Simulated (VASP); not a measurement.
The system is Pd.

```
Pd
1.0
     2.10518   -3.56789    0.00000
     2.10518    3.56789    0.00000
     0.00000    0.00000    4.21596
Pd
4
Direct
  0.15250 0.84750 0.07850
  0.65250 0.34750 0.42150
  0.84750 0.15250 0.92150
  0.34750 0.65250 0.57850
```

| Quantity | Value |
| --- | --- |
| Program | VASP 6.6.1 |
| Task | relaxation of cell and atoms |
| Functional | PBEsol |
| Potentials or basis | VASP PAW PBE potentials, release 64 (Pd) |
| Cutoff | 500 eV |
| k mesh | 6 × 6 × 4 |
| Occupations | gaussian, width 0.1 eV |
| Spin | no spin polarisation |

At the start: pressure 22.3 GPa; volume 15.83 Å³/atom.

**Question.** How do energy, volume and symmetry change on relaxing?

**Answer.** Over 29 steps the energy falls by 496.1 meV/atom and the volume is 15.79 Å³/atom (-0.3 %); space group Cmce (No. 64, to 0.1 Å) before, Fmmm (No. 69, to 0.1 Å).

Step by step:
```csv
step,energy change (eV),largest force (eV/Å),pressure (GPa),volume (Å³)
1,0.0000,1.4543,22.29,63.33
2,0.2094,0.1760,-14.35,85.55
3,-0.6354,0.2360,-1.26,71.94
4,-0.6376,0.2240,-0.51,71.52
5,-0.6379,0.2190,-0.18,71.34
6,-0.6497,0.2335,-0.10,71.23
7,-0.6876,0.3231,0.10,70.88
8,-0.7792,0.6381,0.29,70.12
9,-1.0890,1.3146,-0.21,68.34
10,-1.4775,2.0840,5.50,63.84
11,-1.4465,1.6599,-0.52,66.57
12,-1.6072,1.7695,0.82,65.25
13,-1.6115,1.8112,1.71,64.86
14,-1.6128,1.7910,1.31,65.02
15,-1.6152,1.7860,1.31,65.01
16,-1.6212,1.7701,1.31,64.97
17,-1.6275,1.7469,1.38,64.88
18,-1.6331,1.7297,1.27,64.90
19,-1.6495,1.6781,0.94,64.93
20,-1.6806,1.5758,0.31,65.01
21,-1.7361,1.3737,-0.87,65.16
22,-1.8213,0.9809,-2.95,65.47
23,-1.8921,0.2379,-6.07,66.08
24,-1.9335,0.1606,-4.17,65.10
25,-1.9680,0.1363,-0.10,63.31
26,-1.9682,0.1515,0.30,63.16
27,-1.9770,0.0876,0.38,63.09
28,-1.9837,0.0529,0.63,62.96
29,-1.9843,0.0299,0.06,63.16
```

Final structure:
```yaml
crystal:
  lattice:
    - [1.83189, -4.54856, 0.00000]
    - [1.83189, 4.54856, 0.00000]
    - [0.00000, 0.00000, 3.78978]
  atoms:
    - { symbol: Pd, position: [0.13897, 0.86103, 0.99963] }
    - { symbol: Pd, position: [0.63897, 0.36103, 0.50037] }
    - { symbol: Pd, position: [0.86103, 0.13897, 0.00037] }
    - { symbol: Pd, position: [0.36103, 0.63897, 0.49963] }
```

Caveat: the k points lie up to 0.41 Å⁻¹ apart in the final cell, too coarse for converged energies and pressures of a metal; a cell axis changed by over 15 % at a fixed basis, so the end point is rough; the PAW data sets were made with another functional, which shifts forces and pressure a little.

Cost: the PBEsol cell relaxation behind this (4 atoms in its input) needed 16 min on one MPI rank of Intel Xeon (Emerald Rapids). Launch command: `mpirun -np 1 vasp_std > vasp.out`. The host was shared with other jobs, which can slow a run.
